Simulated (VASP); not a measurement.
# CaO (Fm-3m) in VASP: notebook

The runs below take CaO through single point, with HSE06.

All numbers are computed with VASP 6.6.1; they aren't measurements. Logs are shortened: lines on timing, memory, paths and dates and some standing lists are left out, and cuts for length are marked.

### Step 1. The cell of the first run

The structure is cubic, space group Fm-3m (No. 225). The conventional cell has a = 4.799 Å, b = 4.799 Å, c = 4.799 Å, α = 90.00°, β = 90.00°, γ = 90.00°. Ca (site symmetry m-3m) has 6 O at 2.40 Å within 3.2 Å. Within 3.2 Å of O (site symmetry m-3m) lie 6 Ca at 2.40 Å.

### Step 2. Single point, HSE06

Contents of POSCAR:

```
CaO
1.0
    0.0000000000      2.3993022237      2.3993022237
    2.3993022237      0.0000000000      2.3993022237
    2.3993022237      2.3993022237      0.0000000000
Ca O
1 1
Direct
    0.0000000000      0.0000000000      0.0000000000
    0.5000000000      0.5000000000      0.5000000000
```

Contents of INCAR.step1:

```
SYSTEM = CaO
PREC     = Accurate       ! precision mode
ENCUT    = 520            ! plane-wave cutoff, eV
EDIFF    = 1E-5           ! SCF threshold, eV
ISMEAR   = 0              ! smearing method
SIGMA    = 0.02           ! smearing width, eV
LREAL    = .False.        ! projectors in reciprocal space
LASPH    = .True.         ! aspherical terms in the spheres
NELM     = 80             ! most SCF steps
ALGO     = Normal         ! electronic algorithm
ISIF     = 2              ! what is computed and relaxed
LWAVE    = .True.         ! write WAVECAR
LCHARG   = .False.        ! write CHGCAR
NBANDS   = 15             ! bands
GGA      = PE             ! functional
```

Contents of INCAR.step2:

```
SYSTEM = CaO
PREC     = Accurate       ! precision mode
ENCUT    = 520            ! plane-wave cutoff, eV
EDIFF    = 1E-7           ! SCF threshold, eV
ISMEAR   = 0              ! smearing method
SIGMA    = 0.02           ! smearing width, eV
LREAL    = .False.        ! projectors in reciprocal space
LASPH    = .True.         ! aspherical terms in the spheres
NELM     = 80             ! most SCF steps
ALGO     = Normal         ! electronic algorithm
ISIF     = 2              ! what is computed and relaxed
LWAVE    = .False.        ! write WAVECAR
LCHARG   = .False.        ! write CHGCAR
GGA      = PE             ! functional
LHFCALC  = .True.         ! exact exchange
HFSCREEN = 0.2079         ! screening, 1/A
PRECFOCK = Normal       
NBANDS   = 15             ! bands
ISTART   = 1
```

Contents of KPOINTS:

```
regular mesh
0
Gamma
  6 6 6
  0 0 0
```

Potentials or basis: VASP PAW PBE potentials, release 64 (Ca_sv, O).

Launch:

```
cat potpaw_PBE.64/Ca_sv/POTCAR potpaw_PBE.64/O/POTCAR > POTCAR
cp INCAR.step1 INCAR
mpirun -np 1 vasp_std > vasp.out
cp INCAR.step2 INCAR
mpirun -np 1 vasp_std > vasp.out
```

OUTCAR:

```text
SYSTEM = CaO
   PREC = Accurate
   ENCUT = 520
   EDIFF = 1E-7
   ISMEAR = 0
   LREAL = .False.
   LASPH = .True.
   NELM = 80
   ISIF = 2
   GGA = PE
   LHFCALC = .True.
   HFSCREEN = 0.2079
   PRECFOCK = Normal
   ISTART = 1

 ion  position               nearest neighbor table
   1  0.000  0.000  0.000-   2 2.40   2 2.40   2 2.40   2 2.40   2 2.40   2 2.40
   2  0.500  0.500  0.500-   1 2.40   1 2.40   1 2.40   1 2.40   1 2.40   1 2.40

  LATTYP: Found a face centered cubic cell.
 ALAT       =     4.7986044474

  Lattice vectors:

 A1 = (   0.0000000000,   2.3993022237,   2.3993022237)
 A2 = (   2.3993022237,   0.0000000000,   2.3993022237)
 A3 = (   2.3993022237,   2.3993022237,   0.0000000000)

Analysis of symmetry for initial positions (statically):
=====================================================================
 Subroutine PRICEL returns:
 Original cell was already a primitive cell.

 Routine SETGRP: Setting up the symmetry group for a
 face centered cubic supercell.

 Subroutine GETGRP returns: Found 48 space group operations
 (whereof 48 operations were pure point group operations)
 out of a pool of 48 trial point group operations.

The static configuration has the point symmetry O_h .

Analysis of symmetry for dynamics (positions and initial velocities):
=====================================================================
 Subroutine PRICEL returns:
 Original cell was already a primitive cell.

 Routine SETGRP: Setting up the symmetry group for a
 face centered cubic supercell.

 Subroutine GETGRP returns: Found 48 space group operations
 (whereof 48 operations were pure point group operations)
 out of a pool of 48 trial point group operations.

The dynamic configuration has the point symmetry O_h .

 Subroutine INISYM returns: Found 48 space group operations
 (whereof 48 operations are pure point group operations),
 and found     1 'primitive' translations

----------------------------------------------------------------------------------------

                                     Primitive cell

  volume of cell :      27.6239

  direct lattice vectors                    reciprocal lattice vectors
     0.000000000  2.399302224  2.399302224    -0.208393922  0.208393922  0.208393922
     2.399302224  0.000000000  2.399302224     0.208393922 -0.208393922  0.208393922
     2.399302224  2.399302224  0.000000000     0.208393922  0.208393922 -0.208393922

  length of vectors
     3.393125745  3.393125745  3.393125745     0.360948861  0.360948861  0.360948861

  position of ions in fractional coordinates (direct lattice)
     0.000000000  0.000000000  0.000000000
     0.500000000  0.500000000  0.500000000

  ion indices of the primitive-cell ions
   primitive index   ion index
                 1           1
                 2           2

----------------------------------------------------------------------------------------

 KPOINTS: regular mesh

Automatic generation of k-mesh.
 Grid dimensions read from file:
 generate k-points for:    6    6    6

 Generating k-lattice:

  Cartesian coordinates                     Fractional coordinates (reciprocal lattice)
    -0.034732320  0.034732320  0.034732320     0.166666667  0.000000000  0.000000000
     0.034732320 -0.034732320  0.034732320     0.000000000  0.166666667  0.000000000
     0.034732320  0.034732320 -0.034732320     0.000000000  0.000000000  0.166666667

  Length of vectors
     0.060158143  0.060158143  0.060158143

  Shift w.r.t. Gamma in fractional coordinates (k-lattice)
     0.000000000  0.000000000  0.000000000

 Subroutine IBZKPT returns following result:
 ===========================================

 Found     16 irreducible k-points:

 Following reciprocal coordinates:
            Coordinates               Weight
  0.000000  0.000000  0.000000      1.000000
  0.166667  0.000000  0.000000      8.000000
  0.333333  0.000000  0.000000      8.000000
  0.500000  0.000000  0.000000      4.000000
  0.166667  0.166667  0.000000      6.000000
  0.333333  0.166667  0.000000     24.000000
[... 8 lines left out ...]
 -0.333333  0.333333  0.166667     24.000000
 -0.333333  0.500000  0.166667     12.000000
   k-points           NKPTS =     16   k-points in BZ     NKDIM =    216   number of bands    NBANDS=     15
   number of dos      NEDOS =    301   number of ions     NIONS =      2
   total plane-waves  NPLWV =  21952
   dimension x,y,z NGX =    28 NGY =   28 NGZ =   28
   dimension x,y,z NGXF=    56 NGYF=   56 NGZF=   56
   ions per type =               1   1
   NGX,Y,Z   is equivalent  to a cutoff of  13.72, 13.72, 13.72 a.u.
   NGXF,Y,Z  is equivalent  to a cutoff of  27.44, 27.44, 27.44 a.u.
 SYSTEM =  CaO
   PREC   = accura    normal or accurate (medium, high low for compatibility)
   ISTART =      1    job   : 0-new  1-cont  2-samecut
   ICHARG =      0    charge: 1-file 2-atom 10-const
   ISPIN  =      1    spin polarized calculation?
   LNONCOLLINEAR =      F non collinear calculations
   LSORBIT =      F    spin-orbit coupling
   LASPH  =      T    aspherical Exc in radial PAW
   ENCUT  =  520.0 eV  38.22 Ry    6.18 a.u.   6.31  6.31  6.31*2*pi/ulx,y,z
   NELM   =     80;   NELMIN=  2; NELMDL=  0     # of ELM steps
   EDIFF  = 0.1E-06   stopping-criterion for ELM
   LREAL  =      F    real-space projection
   EDIFFG = 0.1E-05   stopping-criterion for IOM
   NSW    =      0    number of steps for IOM
   IBRION =     -1    ionic relax: 0-MD 1-quasi-New 2-CG
   NFREE  =      0    steps in history (QN), initial steepest desc. (CG)
   ISIF   =      2    stress and relaxation
   ISYM   =      3    0-nonsym 1-usesym 2-fastsym
   POTIM  = 0.5000    time-step for ionic-motion
   TEBEG  =    0.0;   TEEND  =   0.0 temperature during run
   PSTRESS=    0.0 pullay stress
   NELECT =      16.0000    total number of electrons
   NUPDOWN=      -1.0000    fix difference up-down
   EMIN   =  10.00;   EMAX   =-10.00  energy-range for DOS
   EFERMI =   0.00;   METHOD = LEGACY
   ISMEAR =     0;   SIGMA  =   0.02  broadening in eV -4-tet -1-fermi 0-gaus
   EFERMI_NEDOS =   21; number of points for ismear=-14 and -15
   IALGO  =     38    algorithm
   IMIX   =      1    mixing-type and parameters
     AMIX     =   0.40;   BMIX     =  1.00
     AMIX_MAG =   1.60;   BMIX_MAG =  1.00
  volume/ion in A,a.u.               =      13.81        93.21
  Fermi-wavevector in a.u.,A,eV,Ry     =   1.364646  2.578806 25.337552  1.862258
  Thomas-Fermi vector in A             =   2.490943
   LORBIT       =      0    0 simple, 1 ext, 2 COOP (PROOUT), +10 PAW based schemes
   GGA     = PE    functional components
   LHFCALC =     T    Hartree Fock is set to
   PRECFOCK=normal    Normal, Fast or Accurate (Low or Medium for compatibility)
   ENCUT4O =  -1.0   cutoff for four orbital integrals eV
   NKREDX  =     1    reduce k-point grid by
   NKREDY  =     1    reduce k-point grid by
   NKREDZ  =     1    reduce k-point grid by
   AEXX    =    0.2500 exact exchange contribution
   HFSCREEN=    0.2079 screening length (either q_TF or 0.3 A-1)
   HFSCREENC=   0.2079 screening length for correlation (either q_TF or 0.3 A-1)
   ENCUTFOCK=  -1.0 apply spherical cutoff to Coloumb kernel
   IVDW    =     0    specifies the selected vdW correction
   LEPSILON=     F    determine dielectric tensor
   LRPA    =     F    only Hartree local field effects (RPA)
 non-spin polarized calculation
 Gauss-broadening in eV      SIGMA  =   0.02
  energy-cutoff  :      520.00
  volume of cell :       27.62
 maximum number of plane-waves:       754
 NGX is ok and might be reduce to    28

 number of electron      15.9999997 magnetization

 Free energy of the ion-electron system (eV)
  ---------------------------------------------------
  ext. energy  EPLUGINS =         0.00000000
  ---------------------------------------------------
  free energy    TOTEN  =       -14.87776369 eV

  energy without entropy =      -14.87776369  energy(sigma->0) =      -14.87776369

 E-fermi :   1.4598     XC(G=0):  -8.6346

 val. band max:        1.3172040059   @ k =   0.0000   0.0000   0.0000
 cond. band min:       6.6118020221   @ k =   0.5000   0.5000   0.0000
 fundamental gap:      5.2945980162
 Fermi energy:         1.4598434773

 k-point     1 :       0.0000    0.0000    0.0000
  band No.  band energies     occupation
      1     -38.8508      2.00000
      2     -18.1368      2.00000
      3     -18.1368      2.00000
      4     -18.1368      2.00000
      5     -15.7322      2.00000
      6       1.3172      2.00000
      7       1.3172      2.00000
      8       1.3172      2.00000
      9       7.5811      0.00000
     10       9.5174      0.00000
     11       9.5174      0.00000
     12       9.5174      0.00000
     13      11.1549      0.00000
     14      11.1549      0.00000
     15      18.0284      0.00000

 k-point     2 :       0.1667    0.0000    0.0000
  band No.  band energies     occupation
      1     -38.8239      2.00000
      2     -18.5693      2.00000
      3     -18.1496      2.00000
      4     -18.1496      2.00000
      5     -15.2733      2.00000
      6       0.4259      2.00000
      7       0.9548      2.00000
      8       0.9548      2.00000
      9       8.7406      0.00000
     10       9.4385      0.00000
     11      10.0268      0.00000
     12      10.0268      0.00000
     13      11.8387      0.00000
     14      11.8387      0.00000
     15      19.1281      0.00000

 k-point     3 :       0.3333    0.0000    0.0000
  band No.  band energies     occupation
      1     -38.7695      2.00000
      2     -19.1951      2.00000
      3     -18.1750      2.00000
      4     -18.1750      2.00000
      5     -14.5887      2.00000
      6      -0.9369      2.00000
      7       0.3257      2.00000
      8       0.3257      2.00000
      9       9.7537      0.00000
     10      10.7620      0.00000
     11      11.2184      0.00000
     12      11.2184      0.00000
     13      13.2883      0.00000
     14      13.2883      0.00000
     15      18.7926      0.00000
[... 199 lines left out ...]
 k-point    15 :      -0.3333    0.3333    0.1667
  band No.  band energies     occupation
      1     -38.7171      2.00000
      2     -19.0016      2.00000
      3     -18.4874      2.00000
      4     -18.3466      2.00000
      5     -14.8026      2.00000
      6      -0.5348      2.00000
      7       0.1422      2.00000
      8       0.2349      2.00000
      9       9.7494      0.00000
     10       9.7807      0.00000
     11      12.2067      0.00000
     12      12.7732      0.00000
     13      13.8226      0.00000
     14      16.4106      0.00000
     15      17.1920      0.00000

 k-point    16 :      -0.3333    0.5000    0.1667
  band No.  band energies     occupation
      1     -38.7090      2.00000
      2     -18.6837      2.00000
      3     -18.5955      2.00000
      4     -18.4828      2.00000
      5     -15.0950      2.00000
      6      -0.0091      2.00000
      7       0.1572      2.00000
      8       0.4509      2.00000
      9       8.0985      0.00000
     10      11.0404      0.00000
     11      11.8541      0.00000
     12      13.2914      0.00000
     13      13.3778      0.00000
     14      16.4444      0.00000
     15      16.9636      0.00000

------------------------ aborting loop because EDIFF is reached ----------------------------------------

  FORCE on cell =-STRESS in cart. coord.  units (eV):
  Direction    XX          YY          ZZ          XY          YZ          ZX
  --------------------------------------------------------------------------------------
  -------------------------------------------------------------------------------------
  Total        0.1200001      0.1200001      0.1200001      0.0000000     -0.0000000      0.0000000
  in kB        6.9599715      6.9599715      6.9599715      0.0000000     -0.0000000      0.0000000
  external PRESSURE =       6.9599715 kB  Pullay stress =       0.0000000 kB

 VOLUME and BASIS-vectors are now :
 -----------------------------------------------------------------------------
  energy-cutoff  :      520.00
  volume of cell :       27.62
      direct lattice vectors                 reciprocal lattice vectors
     0.000000000  2.399302224  2.399302224    -0.208393922  0.208393922  0.208393922
     2.399302224  0.000000000  2.399302224     0.208393922 -0.208393922  0.208393922
     2.399302224  2.399302224  0.000000000     0.208393922  0.208393922 -0.208393922

 POSITION                                       TOTAL-FORCE (eV/Angst)
 -----------------------------------------------------------------------------------
      0.00000      0.00000      0.00000         0.000000     -0.000000      0.000000
      2.39930      2.39930      2.39930        -0.000000      0.000000     -0.000000
 -----------------------------------------------------------------------------------
    total drift:                                0.000000      0.000000      0.000000

  FREE ENERGIE OF THE ION-ELECTRON SYSTEM (eV)
  ---------------------------------------------------
  free  energy   TOTEN  =       -14.8777636930 eV

  energy  without entropy=      -14.8777636930  energy(sigma->0) =      -14.87776369
```

It took 34 min on 1 thread of Intel Xeon Platinum 8259CL at 2.50GHz (Skylake/Cascade Lake), shared host; peak memory 0.27 GiB.

What came out:

```yaml
Free_energy: -14.8778 eV
Pressure: 0.7 GPa
Band_gap_on_the_k_mesh: 5.29 eV (least direct gap 5.72 eV)
```

Levels at points of the mesh, in eV from the valence-band top:
| k point | band 4 | band 5 | band 6 | band 7 | band 8 | band 9 | band 10 | band 11 | band 12 | band 13 |
| --- | --- | --- | --- | --- | --- | --- | --- | --- | --- | --- |
| (0.00, 0.00, 0.00) | -19.45 | -17.05 | 0.00 | 0.00 | 0.00 | 6.26 | 8.20 | 8.20 | 8.20 | 9.84 |
| (0.50, 0.00, 0.00) | -19.50 | -15.62 | -2.83 | -1.27 | -1.27 | 9.06 | 10.10 | 10.62 | 10.62 | 12.89 |
| (0.50, 0.50, 0.00) | -19.70 | -16.79 | -1.44 | -0.42 | -0.42 | 5.29 | 10.18 | 11.17 | 11.97 | 11.97 |

Caveat: the PAW data sets were made with another functional, which shifts forces and pressure a little.

### Step 3. Single point, HSE06

This run uses another cell than the first one, of 13.94 Å³/atom.

Contents of POSCAR:

```
CaO
1.0
    0.0000000000      2.4065000000      2.4065000000
    2.4065000000      0.0000000000      2.4065000000
    2.4065000000      2.4065000000      0.0000000000
Ca O
1 1
Direct
    0.0000000000      0.0000000000      0.0000000000
    0.5000000000      0.5000000000      0.5000000000
```

Contents of INCAR.step1:

```
SYSTEM = CaO
ALGO = Normal
EDIFF = 1E-5
ENCUT = 520
GGA = PE
ISIF = 2
ISMEAR = 0
LASPH = .TRUE.
LREAL = .FALSE.
LWAVE = .TRUE.
NBANDS = 15
NELM = 100
PREC = Accurate
SIGMA = 0.1
```

Contents of INCAR.step2:

```
SYSTEM = CaO
ALGO = Normal
EDIFF = 1E-6
ENCUT = 520
GGA = PE
HFSCREEN = 0.2079
ISIF = 2
ISMEAR = 0
ISTART = 1
LASPH = .TRUE.
LCHARG = .TRUE.
LELF = .TRUE.
LHFCALC = .TRUE.
LREAL = .FALSE.
LVHAR = .TRUE.
LWAVE = .FALSE.
NBANDS = 15
NELM = 100
PREC = Accurate
PRECFOCK = Normal
SIGMA = 0.1
```

Contents of KPOINTS:

```
k-points
0
G
  6 6 6
  0 0 0
```

Potentials or basis: VASP PAW PBE potentials, release 64 (Ca_sv, O).

Launch:

```
cat potpaw_PBE.64/Ca_sv/POTCAR potpaw_PBE.64/O/POTCAR > POTCAR
cp INCAR.step1 INCAR
mpirun -np 1 vasp_std > vasp.out
cp INCAR.step2 INCAR
mpirun -np 1 vasp_std > vasp.out
```

OUTCAR:

```text
SYSTEM = CaO
   EDIFF = 1E-6
   ENCUT = 520
   GGA = PE
   HFSCREEN = 0.2079
   ISIF = 2
   ISMEAR = 0
   ISTART = 1
   LASPH = .TRUE.
   LHFCALC = .TRUE.
   LREAL = .FALSE.
   NELM = 100
   PREC = Accurate
   PRECFOCK = Normal

 ion  position               nearest neighbor table
   1  0.000  0.000  0.000-   2 2.41   2 2.41   2 2.41   2 2.41   2 2.41   2 2.41
   2  0.500  0.500  0.500-   1 2.41   1 2.41   1 2.41   1 2.41   1 2.41   1 2.41

  LATTYP: Found a face centered cubic cell.
[... 478 lines left out ...]

  FORCE on cell =-STRESS in cart. coord.  units (eV):
  Direction    XX          YY          ZZ          XY          YZ          ZX
  --------------------------------------------------------------------------------------
  -------------------------------------------------------------------------------------
  Total       -0.0583325     -0.0583325     -0.0583325      0.0000000      0.0000000      0.0000000
  in kB       -3.3529975     -3.3529975     -3.3529975      0.0000000      0.0000000      0.0000000
  external PRESSURE =      -3.3529975 kB  Pullay stress =       0.0000000 kB

 VOLUME and BASIS-vectors are now :
 -----------------------------------------------------------------------------
  energy-cutoff  :      520.00
  volume of cell :       27.87
      direct lattice vectors                 reciprocal lattice vectors
     0.000000000  2.406500000  2.406500000    -0.207770621  0.207770621  0.207770621
     2.406500000  0.000000000  2.406500000     0.207770621 -0.207770621  0.207770621
     2.406500000  2.406500000  0.000000000     0.207770621  0.207770621 -0.207770621

 POSITION                                       TOTAL-FORCE (eV/Angst)
 -----------------------------------------------------------------------------------
      0.00000      0.00000      0.00000         0.000000     -0.000000      0.000000
      2.40650      2.40650      2.40650         0.000000      0.000000     -0.000000
 -----------------------------------------------------------------------------------
    total drift:                               -0.000000     -0.000000     -0.000000

  FREE ENERGIE OF THE ION-ELECTRON SYSTEM (eV)
  ---------------------------------------------------
  free  energy   TOTEN  =       -14.8782587131 eV

  energy  without entropy=      -14.8782587131  energy(sigma->0) =      -14.87825871
```

Run time: 34 min. Hardware: 1 thread of Intel Xeon Platinum 8259CL at 2.50GHz (Skylake/Cascade Lake), shared host; peak memory 0.27 GiB.

What came out:

* Free energy: -14.8783 eV
* Pressure: -0.3 GPa
* Band gap on the k mesh: 5.30 eV (least direct gap 5.72 eV)

Caveat: the PAW data sets were made with another functional, which shifts forces and pressure a little. A k mesh can miss the band edges.
